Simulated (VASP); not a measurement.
Runs of VASP 6.6.1 on Sc. The structure is that of space group Fm-3m (No. 225), or close to it. The cells are those of the table. This isn't the form of Sc at room conditions, which is hcp.

| task | cell | cutoff (eV) | gap on the mesh (eV) | pressure (GPa) |
| --- | --- | --- | --- | --- |
| electric field gradients | a = 3.233 Å, angles 60.0°, 1 atom | 520 | none | 1.6 |
| electric field gradients | a = 3.330 Å, angles 60.0°, 1 atom | 520 | none | (a) |
| single point | a = 3.266 Å, angles 60.0°, 1 atom | 520 | none | 0.0 |
| relaxation of cell and atoms | relaxed from a = 3.068 Å, angles 60.0°, 1 atom | 600 | none | 0.0 |

Alike in all rows: level PBE; potentials or basis VASP PAW PBE potentials, release 64 (Sc_sv); no spin polarisation; k mesh 13 × 13 × 13; smearing fermi-dirac 0.03 eV.

**Question.** Fill in the values left out.

**Answer.** (a) -2.7.

A gap of «none» marks levels without a gap at the run's occupations.

Time and hardware: 4 timed runs behind this took 27 to 52 s of wall time each, on one MPI rank of Intel Xeon 6975P-C (Granite Rapids) or Intel Xeon 8259CL. The hosts were shared with other jobs.
